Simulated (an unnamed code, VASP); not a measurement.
**Sn: VASP beside the unnamed code**

Contents of POSCAR:

```
Sn
1.0
   -1.8946518192      1.8946518192      1.8662320419
    1.8946518192     -1.8946518192      1.8662320419
    1.8946518192      1.8946518192     -1.8662320419
Sn
1
Direct
    0.0000000000      0.0000000000      0.0000000000
```

File INCAR.step1:

```
SYSTEM = Sn
PREC = Accurate ; ENCUT = 520
ISMEAR = 0 ; SIGMA = 0.15
LREAL = .False. ; LASPH = .True.
NELM = 60 ; NBANDS = 13
GGA = PE ; ALGO = Normal
EDIFF = 1E-4 ; LWAVE = .True.
LCHARG = .False.
```

The input INCAR.step2:

```
SYSTEM = Sn
PREC = Accurate ; ENCUT = 520
EDIFF = 1E-6 ; ISMEAR = 0
SIGMA = 0.15 ; LREAL = .False.
LASPH = .True. ; NELM = 60
ALGO = Normal ; ISIF = 2
LWAVE = .False. ; LCHARG = .False.
METAGGA = R2SCAN ; LMIXTAU = .True.
NBANDS = 13 ; ISTART = 1
```

KPOINTS

```
regular mesh
0
Gamma
  18 18 18
  0 0 0
```

Input for the unnamed code:

```yaml
crystal:
  lattice:
    - [-1.8946518192, 1.8946518192, 1.8662320419]
    - [1.8946518192, -1.8946518192, 1.8662320419]
    - [1.8946518192, 1.8946518192, -1.8662320419]
  atoms:
    - { symbol: Sn, position: [0.0, 0.0, 0.0] }
basis:
  ecutwfc: 500
kpoints:
  mp_grid: { grid: [18, 18, 18] }
hamiltonian:
  xc: r2scan
scf:
  occupations: { method: gaussian, width: 0.15 }
output:
  forces: true
  stress: true
  eigenvalues: true
```

Change from the starting cell: strain +0.000 along x and y, -0.015 along z, atoms carried along.

Alike in both runs: task single point; functional r2SCAN; k mesh 18 × 18 × 18; occupations gaussian, width 0.15 eV; no spin polarisation.

|  | VASP | unnamed code |
| --- | --- | --- |
| version | VASP 6.6.1 | unnamed code |
| potentials or method | VASP PAW PBE potentials, release 64 (Sn_d) | scalar-relativistic, plane waves, PAW |
| plane-wave cutoff (eV) | 520 | 500 |
| valence electrons in the cell | 14 | 14 |

```csv
,VASP,unnamed code,unnamed code less VASP
gap on the k mesh at the Fermi level (eV),none,none,-
pressure (GPa),0.4,0.4,-0.01
"traceless stress, the component that is largest in VASP (GPa)",-0.46,-0.46,-0.001
```

VASP's potentials were made for PBE, not for r2SCAN. A gap of «none» marks a metal or a gap that the smearing closes. With one functional, cell and mesh, what is left measures potentials, basis and numerics.

Run times:

|  | VASP | unnamed code |
| --- | --- | --- |
| wall time | not given | 18 s |
| run on | 1 core | 1 thread |
| processor | virtual AMD Turin | AMD EPYC (Zen 3) |
| launch command | `mpirun -np 1 vasp_std > vasp.out` | `dft run input.yaml --threads 1 --pin off --max-ram 2560MiB --backend cpu --events-out ev --progress --plain --runs-dir out` |

Each run was timed once on a host shared with other jobs, which can slow it. A time includes anything else that the run computed. The unnamed code was a development build. These times show the scale of the cost.
